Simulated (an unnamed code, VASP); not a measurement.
One calculation of Ca2Sc, two programs

INCAR

```
PREC = Accurate
ENCUT = 600
EDIFF = 1E-7
ISMEAR = 0
SIGMA = 0.1
LREAL = F
LASPH = T
NELM = 100
ALGO = Fast
ISIF = 3
LWAVE = F
LCHARG = F
GGA = PE
IBRION = 2
NSW = 100
EDIFFG = -0.01
```

KPOINTS

```
Automatic mesh
0
Gamma
  10 10 10
```

File POSCAR:

```
Ca2Sc
1.0
    0.0000000000      4.0058916690      4.0058916690
    4.0058916690      0.0000000000      4.0058916690
    4.0058916690      4.0058916690      0.0000000000
Ca Sc
2 1
Direct
    0.2500000000      0.2500000000      0.2500000000
    0.7500000000      0.7500000000      0.7500000000
    0.0000000000      0.0000000000      0.0000000000
```

Input for the unnamed code:

```yaml
crystal:
  lattice:
    - [0.0, 4.005891669, 4.005891669]
    - [4.005891669, 0.0, 4.005891669]
    - [4.005891669, 4.005891669, 0.0]
  atoms:
    - { symbol: Ca, position: [0.25, 0.25, 0.25] }
    - { symbol: Ca, position: [0.75, 0.75, 0.75] }
    - { symbol: Sc, position: [0.0, 0.0, 0.0] }
basis:
  ecutwfc: 420
kpoints:
  mp_grid: { grid: [10, 10, 10] }
hamiltonian:
  xc: pbe
scf:
  occupations: { method: gaussian, width: 0.1 }
output:
  forces: true
  stress: true
  eigenvalues: true
  write_density: true
  write_potential: true
  elf: true
  volumetric_format: npy
relax:
  adjacent_minimum: "off"
  f_tol: 0.01
  max_steps: 80
  cell: { stress_tol: 0.05 }
```

Alike in both runs: task relaxation of cell and atoms; functional PBE; k mesh 10 × 10 × 10; occupations gaussian, width 0.1 eV; no spin polarisation.

```csv
,VASP,unnamed code
version,VASP 6.6.1,unnamed code
potentials or method,"VASP PAW PBE potentials, release 64 (Ca_sv, Sc_sv)","scalar-relativistic, plane waves, PAW"
plane-wave cutoff (eV),600,420
valence electrons in the cell,31,31
```

```csv
,VASP,unnamed code,unnamed code less VASP
"gap on the k mesh at the Fermi level, each at its own relaxed structure (eV)",none,none,-
relaxed volume (Å³/atom),43.63,43.61,-0.022
relaxed length of the cell vector where the two differ most in proportion (Å),5.699,5.698,-0.0010
```

A gap of «none» marks a metal or a gap that the smearing closes.

Time and hardware:

- unnamed code: 31 s of wall time on 1 thread of an Arm Neoverse V1, started by `dft run input.yaml --threads 1 --pin off --max-ram 2560MiB --backend cpu --events-out ev --progress --plain --runs-dir out`.

Each time is that of a single run on a host shared with other jobs, which can slow it. The unnamed code's time covers its whole relaxation, of 4 steps. The unnamed code was a development build. These times show the scale of the cost.
